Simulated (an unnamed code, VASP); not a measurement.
# Sc8H in VASP and in the unnamed code

```
CELL_PARAMETERS angstrom
6.57385 0.11502 0.02533
3.18609 5.75128 0.03597
3.23465 1.93414 5.38903
ATOMIC_POSITIONS crystal
Sc 0.00229 0.00229 0.00230
Sc 0.00229 0.00229 0.49312
Sc 0.00230 0.49312 0.00229
Sc 0.99923 0.50024 0.50026
Sc 0.49312 0.00230 0.00229
Sc 0.50024 0.99923 0.50026
Sc 0.50026 0.50026 0.99923
Sc 0.50026 0.50026 0.50024
H 0.12500 0.12500 0.12500
```

Alike in both runs: functional PBE; k mesh 4 × 4 × 4; occupations gaussian, width 0.1 eV; no spin polarisation.

The unnamed code relaxed the structure, and its values are those at the end. VASP's run is a single point on that final structure, the one shown.

|  | VASP | unnamed code |
| --- | --- | --- |
| version | VASP 6.6.1 | unnamed code |
| potentials or method | VASP PAW PBE potentials, release 64 (Sc_sv, H) | scalar-relativistic, plane waves, PAW |
| plane-wave cutoff (eV) | 520 | 420 |
| valence electrons in the cell | 89 | 89 |

The unnamed code gave:

```
gap on the k mesh at the Fermi level (eV) : none
pressure (GPa)                            : 0.1
rms of the force components (eV/Å)        : 0.011
```

Task: Estimate VASP's values.

Result: gap on the k mesh at the Fermi level (eV): none; pressure (GPa): 0.2; rms of the force components (eV/Å): 0.015.

A gap of «none» marks a metal or a gap that the smearing closes. With one functional, cell and mesh, what is left measures potentials, basis and numerics. The unnamed code's warnings: near symmetry operations not taken.

Run times:

|  | VASP | unnamed code |
| --- | --- | --- |
| wall time | not given | 87 s |
| run on | 1 core | 2 threads |
| processor | AMD EPYC 7R43 (Zen 3) | Arm Neoverse V1 |
| launch command | `mpirun -np 1 vasp_std > vasp.out` | `dft run input.yaml --threads 2 --pin off --max-ram 5120MiB --backend cpu --events-out ev --progress --plain --runs-dir out` |

Each run was timed once on a host shared with other jobs, which can slow it. The unnamed code's time covers its whole relaxation, of 4 steps. The unnamed code was a development build.
